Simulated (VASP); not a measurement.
# Y2Zr (I4/mmm) in VASP: single point with PBE

Aim: the single point of Y2Zr with PBE.

Program: VASP 6.6.1. These are calculated values, not measurements. Logs are shortened: lines on timing, memory, paths and dates and some standing lists are left out, and cuts for length are marked.

## Step 1: The cell of the first run

Symmetry: I4/mmm, No. 139, tetragonal system. Conventional cell: a = 4.759 Å, b = 4.759 Å, c = 6.047 Å, α = 90.00°, β = 90.00°, γ = 90.00°. Within 3.7 Å of Y (site symmetry -4m2) lie 4 Zr at 2.82 Å and 6 Y at 3.02 to 3.36 Å. Zr (site symmetry 4/mmm) has 8 Y at 2.82 Å within 3.7 Å.

## Step 2: Single point, PBE

Input file POSCAR:

```
Y2Zr
1.0
   -2.3792630000      2.3792630000      3.0232790000
    2.3792630000     -2.3792630000      3.0232790000
    2.3792630000      2.3792630000     -3.0232790000
Y Zr
2 1
Direct
    0.7500000000      0.2500000000      0.5000000000
    0.2500000000      0.7500000000      0.5000000000
    0.0000000000      0.0000000000      0.0000000000
```

Input file INCAR.step1:

```
SYSTEM = Y2Zr
ALGO = Normal
EDIFF = 1E-6
ENCUT = 400
GGA = PE
GGA_COMPAT = .FALSE.
ISIF = 2
ISMEAR = 1
LASPH = .TRUE.
LCHARG = .TRUE.
LMAXMIX = 4
LORBIT = 11
LREAL = .FALSE.
LWAVE = .FALSE.
NBANDS = 24
NEDOS = 2001
NELM = 120
PREC = Accurate
SIGMA = 0.0627
```

Input file KPOINTS.step1:

```
k-points
0
G
  8 8 8
  0 0 0
```

Input file INCAR.step2:

```
SYSTEM = Y2Zr
ALGO = Normal
EDIFF = 1E-6
ENCUT = 400
GGA = PE
GGA_COMPAT = .FALSE.
ICHARG = 11
ISIF = 2
ISMEAR = -5
LASPH = .TRUE.
LCHARG = .FALSE.
LMAXMIX = 4
LORBIT = 11
LREAL = .FALSE.
LWAVE = .FALSE.
NEDOS = 1001
NELM = 120
PREC = Accurate
SIGMA = 0.0627
```

Input file KPOINTS.step2:

```
k-points
0
G
  12 12 12
  0 0 0
```

Potentials or basis: VASP PAW PBE potentials, release 64 (Y_sv, Zr_sv).

Run with:

```bash
> cat potpaw_PBE.64/Y_sv/POTCAR potpaw_PBE.64/Zr_sv/POTCAR > POTCAR
> cp INCAR.step1 INCAR
> cp KPOINTS.step1 KPOINTS
> mpirun -np 1 vasp_std > vasp.out
> cp INCAR.step2 INCAR
> cp KPOINTS.step2 KPOINTS
> mpirun -np 1 vasp_std > vasp.out
```

OUTCAR:

```text
SYSTEM = Y2Zr
   EDIFF = 1E-6
   ENCUT = 400
   GGA = PE
   ICHARG = 11
   ISIF = 2
   ISMEAR = -5
   LASPH = .TRUE.
   LORBIT = 11
   LREAL = .FALSE.
   NELM = 120
   PREC = Accurate

 ion  position               nearest neighbor table
   1  0.750  0.250  0.500-   3 2.82   3 2.82   3 2.82   3 2.82   2 3.02   2 3.02   2 3.36   2 3.36
                             2 3.36   2 3.36
   2  0.250  0.750  0.500-   3 2.82   3 2.82   3 2.82   3 2.82   1 3.02   1 3.02   1 3.36   1 3.36
                             1 3.36   1 3.36
   3  0.000  0.000  0.000-   1 2.82   2 2.82   1 2.82   2 2.82   1 2.82   2 2.82   1 2.82   2 2.82

  LATTYP: Found a body centered tetragonal cell.
 ALAT       =     4.7585260000
 C/A-ratio  =     1.2706787774

  Lattice vectors:

 A1 = (  -2.3792630000,   2.3792630000,   3.0232790000)
 A2 = (   2.3792630000,  -2.3792630000,   3.0232790000)
 A3 = (   2.3792630000,   2.3792630000,  -3.0232790000)

Analysis of symmetry for initial positions (statically):
=====================================================================
 Subroutine PRICEL returns:
 Original cell was already a primitive cell.

 Routine SETGRP: Setting up the symmetry group for a
 body centered tetragonal supercell.

 Subroutine GETGRP returns: Found 16 space group operations
 (whereof 16 operations were pure point group operations)
 out of a pool of 16 trial point group operations.

The static configuration has the point symmetry D_4h.

Analysis of symmetry for dynamics (positions and initial velocities):
=====================================================================
 Subroutine PRICEL returns:
 Original cell was already a primitive cell.

 Routine SETGRP: Setting up the symmetry group for a
 body centered tetragonal supercell.

 Subroutine GETGRP returns: Found 16 space group operations
 (whereof 16 operations were pure point group operations)
 out of a pool of 16 trial point group operations.

The dynamic configuration has the point symmetry D_4h.

 Subroutine INISYM returns: Found 16 space group operations
 (whereof 16 operations are pure point group operations),
 and found     1 'primitive' translations

----------------------------------------------------------------------------------------

                                     Primitive cell

  volume of cell :      68.4578

  direct lattice vectors                    reciprocal lattice vectors
    -2.379263000  2.379263000  3.023279000     0.000000000  0.210149109  0.165383347
     2.379263000 -2.379263000  3.023279000     0.210149109  0.000000000  0.165383347
     2.379263000  2.379263000 -3.023279000     0.210149109  0.210149109  0.000000000

  length of vectors
     4.523494308  4.523494308  4.523494308     0.267421576  0.267421576  0.297195720

  position of ions in fractional coordinates (direct lattice)
     0.750000000  0.250000000  0.500000000
     0.250000000  0.750000000  0.500000000
     0.000000000  0.000000000  0.000000000

  ion indices of the primitive-cell ions
   primitive index   ion index
                 1           1
                 2           2
                 3           3

----------------------------------------------------------------------------------------

 KPOINTS: k-points

Automatic generation of k-mesh.
 Grid dimensions read from file:
 generate k-points for:   12   12   12

 Generating k-lattice:

  Cartesian coordinates                     Fractional coordinates (reciprocal lattice)
     0.000000000  0.017512426  0.013781946     0.083333333  0.000000000  0.000000000
     0.017512426  0.000000000  0.013781946     0.000000000  0.083333333  0.000000000
     0.017512426  0.017512426  0.000000000     0.000000000  0.000000000  0.083333333

  Length of vectors
     0.022285131  0.022285131  0.024766310

  Shift w.r.t. Gamma in fractional coordinates (k-lattice)
     0.000000000  0.000000000  0.000000000

 TETIRR: Found   2206 inequivalent tetrahedra from    10368

 Subroutine IBZKPT returns following result:
 ===========================================

 Found    163 irreducible k-points:

 Following reciprocal coordinates:
            Coordinates               Weight
  0.000000  0.000000  0.000000      1.000000
  0.083333 -0.000000  0.000000      8.000000
  0.166667  0.000000  0.000000      8.000000
  0.250000  0.000000  0.000000      8.000000
  0.333333  0.000000  0.000000      8.000000
  0.416667  0.000000 -0.000000      8.000000
[... 16 lines left out ...]
  0.500000  0.166667  0.000000     16.000000
 -0.416667  0.166667  0.000000     16.000000
 [... further k-points ...]
   k-points           NKPTS =    163   k-points in BZ     NKDIM =    163   number of bands    NBANDS=     21
   number of dos      NEDOS =   1001   number of ions     NIONS =      3
   total plane-waves  NPLWV =  27000
   dimension x,y,z NGX =    30 NGY =   30 NGZ =   30
   dimension x,y,z NGXF=    60 NGYF=   60 NGZF=   60
   ions per type =               2   1
   NGX,Y,Z   is equivalent  to a cutoff of  11.03, 11.03, 11.03 a.u.
   NGXF,Y,Z  is equivalent  to a cutoff of  22.05, 22.05, 22.05 a.u.
 SYSTEM =  Y2Zr
   PREC   = accura    normal or accurate (medium, high low for compatibility)
   ISTART =      0    job   : 0-new  1-cont  2-samecut
   ICHARG =     11    charge: 1-file 2-atom 10-const
   ISPIN  =      1    spin polarized calculation?
   LNONCOLLINEAR =      F non collinear calculations
   LSORBIT =      F    spin-orbit coupling
   LASPH  =      T    aspherical Exc in radial PAW
   ENCUT  =  400.0 eV  29.40 Ry    5.42 a.u.   7.38  7.38  7.38*2*pi/ulx,y,z
   NELM   =    120;   NELMIN=  2; NELMDL=  0     # of ELM steps
   EDIFF  = 0.1E-05   stopping-criterion for ELM
   LREAL  =      F    real-space projection
   EDIFFG = 0.1E-04   stopping-criterion for IOM
   NSW    =      0    number of steps for IOM
   IBRION =     -1    ionic relax: 0-MD 1-quasi-New 2-CG
   NFREE  =      0    steps in history (QN), initial steepest desc. (CG)
   ISIF   =      2    stress and relaxation
   ISYM   =      2    0-nonsym 1-usesym 2-fastsym
   POTIM  = 0.5000    time-step for ionic-motion
   TEBEG  =    0.0;   TEEND  =   0.0 temperature during run
   PSTRESS=    0.0 pullay stress
   NELECT =      34.0000    total number of electrons
   NUPDOWN=      -1.0000    fix difference up-down
   EMIN   =  10.00;   EMAX   =-10.00  energy-range for DOS
   EFERMI =   0.00;   METHOD = LEGACY
   ISMEAR =    -5;   SIGMA  =   0.06  broadening in eV -4-tet -1-fermi 0-gaus
   EFERMI_NEDOS =   21; number of points for ismear=-14 and -15
   IALGO  =     38    algorithm
   IMIX   =      4    mixing-type and parameters
     AMIX     =   0.40;   BMIX     =  1.00
     AMIX_MAG =   1.60;   BMIX_MAG =  1.00
  volume/ion in A,a.u.               =      22.82       153.99
  Fermi-wavevector in a.u.,A,eV,Ry     =   1.296463  2.449960 22.868891  1.680816
  Thomas-Fermi vector in A             =   2.427918
   LORBIT       =     11    0 simple, 1 ext, 2 COOP (PROOUT), +10 PAW based schemes
   GGA     = PE    functional components
   LHFCALC =     F    Hartree Fock is set to
   AEXX    =    0.0000 exact exchange contribution
   IVDW    =     0    specifies the selected vdW correction
   LEPSILON=     F    determine dielectric tensor
   LRPA    =     F    only Hartree local field effects (RPA)
 non-spin polarized calculation
 Fermi weights with tetrahedron method with Bloechl corrections
  energy-cutoff  :      400.00
  volume of cell :       68.46
 maximum number of plane-waves:      1261
 NGX is ok and might be reduce to    30

 number of electron      34.0000000 magnetization

 Free energy of the ion-electron system (eV)
  ---------------------------------------------------
  ext. energy  EPLUGINS =         0.00000000
  ---------------------------------------------------
  free energy    TOTEN  =       -16.83563564 eV

  energy without entropy =      -16.83563564  energy(sigma->0) =      -16.83563564

 E-fermi :   5.8813     XC(G=0): -10.8539

 val. band max:        5.9756369181   @ k =  -0.1667  -0.1667   0.1667
 cond. band min:       5.8262962537   @ k =   0.4167   0.4167   0.0833
 fundamental gap:     -0.1493406644
 Fermi energy:         5.8813133960

 k-point     1 :       0.0000    0.0000    0.0000
  band No.  band energies     occupation
      1     -41.9393      2.00000
      2     -35.7572      2.00000
      3     -35.5184      2.00000
      4     -20.3196      2.00000
      5     -20.2619      2.00000
      6     -20.2619      2.00000
[... 13 lines left out ...]
     20       6.9130      0.00000
     21       6.9130      0.00000

 k-point     2 :       0.0833   -0.0000    0.0000
  band No.  band energies     occupation
      1     -41.9385      2.00000
      2     -35.7544      2.00000
      3     -35.5230      2.00000
      4     -20.3226      2.00000
      5     -20.2655      2.00000
      6     -20.2617      2.00000
[... 13 lines left out ...]
     20       6.8995      0.00000
     21       7.0783      0.00000

 k-point     3 :       0.1667    0.0000    0.0000
  band No.  band energies     occupation
      1     -41.9365      2.00000
      2     -35.7459      2.00000
      3     -35.5365      2.00000
      4     -20.3307      2.00000
      5     -20.2752      2.00000
      6     -20.2603      2.00000
[... 13 lines left out ...]
     20       7.0484      0.00000
     21       7.1939      0.00000
[... 457 lines left out ...]
 k-point    23 :       0.5000    0.1667    0.0000
  band No.  band energies     occupation
      1     -41.9273      2.00000
      2     -35.6929      2.00000
      3     -35.6117      2.00000
      4     -20.3799      2.00000
      5     -20.3066      2.00000
      6     -20.2329      2.00000
[... 13 lines left out ...]
     20       7.4593      0.00000
     21       8.0840      0.00000

 k-point    24 :      -0.4167    0.1667    0.0000
  band No.  band energies     occupation
      1     -41.9288      2.00000
      2     -35.7178      2.00000
      3     -35.5832      2.00000
      4     -20.3793      2.00000
      5     -20.3069      2.00000
      6     -20.2242      2.00000
[... 13 lines left out ...]
     20       7.4594      0.00000
     21       8.3399      0.00000

 [... further k-points ...]

------------------------ aborting loop because EDIFF is reached ----------------------------------------

  FORCE on cell =-STRESS in cart. coord.  units (eV):
  Direction    XX          YY          ZZ          XY          YZ          ZX
  --------------------------------------------------------------------------------------
  -------------------------------------------------------------------------------------
  Total       10.7208837     10.7208837     10.9169418      0.0000000      0.0000000      0.0000000
  in kB      250.9100430    250.9100430    255.4985612      0.0000000      0.0000000      0.0000000
  external PRESSURE =     252.4395490 kB  Pullay stress =       0.0000000 kB

 VOLUME and BASIS-vectors are now :
 -----------------------------------------------------------------------------
  energy-cutoff  :      400.00
  volume of cell :       68.46
      direct lattice vectors                 reciprocal lattice vectors
    -2.379263000  2.379263000  3.023279000     0.000000000  0.210149109  0.165383347
     2.379263000 -2.379263000  3.023279000     0.210149109  0.000000000  0.165383347
     2.379263000  2.379263000 -3.023279000     0.210149109  0.210149109  0.000000000

 POSITION                                       TOTAL-FORCE (eV/Angst)
 -----------------------------------------------------------------------------------
      0.00000      2.37926      1.51164         0.000000      0.000000      0.000000
      2.37926      0.00000      1.51164         0.000000     -0.000000     -0.000000
      0.00000      0.00000      0.00000        -0.000000     -0.000000     -0.000000
 -----------------------------------------------------------------------------------
    total drift:                                0.000000     -0.000000      0.000000

  FREE ENERGIE OF THE ION-ELECTRON SYSTEM (eV)
  ---------------------------------------------------
  free  energy   TOTEN  =       -16.8356356429 eV

  energy  without entropy=      -16.8356356429  energy(sigma->0) =      -16.83563564

 total charge

# of ion       s       p       d       f       tot
--------------------------------------------------
    1        2.356   6.265   1.518   0.045  10.184
    2        2.356   6.265   1.518   0.045  10.184
    3        2.320   5.877   2.253   0.000  10.449
--------------------------------------------------
tot          7.032  18.406   5.290   0.090  30.818
```

Run time: 8.2 min. Hardware: 1 thread of Intel Xeon 8481C, shared host; peak memory 0.3 GiB.

What came out:

| Quantity | Value |
| --- | --- |
| Valence electrons inside the program's atomic spheres | Y 10.18; Zr 10.45 |
